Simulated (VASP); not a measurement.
Set up this calculation in VASP 6.6.1, as the native input.

| Property | Result |
| --- | --- |
| Task | single point |
| Functional | PBEsol |
| Potentials or basis | VASP PAW PBE potentials, release 64 (Cs_sv, Tl_d, F) |
| Cutoff | 520 eV |
| k mesh | 6 × 6 × 2 |
| Occupations | fermi-dirac, width 0.05 eV |
| Spin | no spin polarisation |
| Dipole correction | no |
| Further INCAR settings | ALGO = Normal; EDIFF = 1e-06; NBANDS = 35 |

The structure of Cs2TlF3 lies in POSCAR:

```
Cs2TlF3
1.0
    4.0401800942     -1.1378870681      0.5606437571
   -2.9901303598      5.1268052272     -0.0242995172
    1.1681938971      0.6660321906      8.9007387873
Cs Tl F
2 1 3
Direct
    0.4733045115      0.2564697652      0.3254262841
    1.1227074928      0.5812226722      0.6755240145
   -0.1597790145     -0.0812737245      0.0004512172
    0.1118528346      0.0784369046      0.6809823792
    0.0010444024      0.4186678843      0.0005125167
    0.4728940692      0.7588691634      0.3205441581
```

One way to write it, as run:

INCAR

```
ALGO = Normal
EDIFF = 1E-6
ENCUT = 520
GGA = PS
ISIF = 2
ISMEAR = -1
LASPH = T
LCHARG = T
LELF = T
LREAL = F
LVHAR = T
LWAVE = F
NBANDS = 35
NELM = 60
PREC = Accurate
SIGMA = 0.05
```

KPOINTS

```
k-points
0
Gamma
  6 6 2
```

Potentials or basis: VASP PAW PBE potentials, release 64 (Cs_sv, Tl_d, F).

Command:

```console
$ cat potpaw_PBE.64/Cs_sv/POTCAR potpaw_PBE.64/Tl_d/POTCAR potpaw_PBE.64/F/POTCAR > POTCAR
$ mpirun -np 1 vasp_std > vasp.out
```

Results of the run:

* Pressure: 0.0 GPa
* Largest force: 0.007 eV/Å
* Band gap on the k mesh: 3.15 eV (least direct gap 3.31 eV)

Caveat: the PAW data sets were made with another functional, which shifts forces and pressure a little; spin-orbit coupling is left out, which moves the levels of the heavy elements.

It took 4.3 min on 1 thread of Intel(R) Xeon(R) Platinum 8259CL CPU @ 2.50GHz (Skylake/Cascade Lake), with other jobs on the host, peak memory 0.42 GiB.
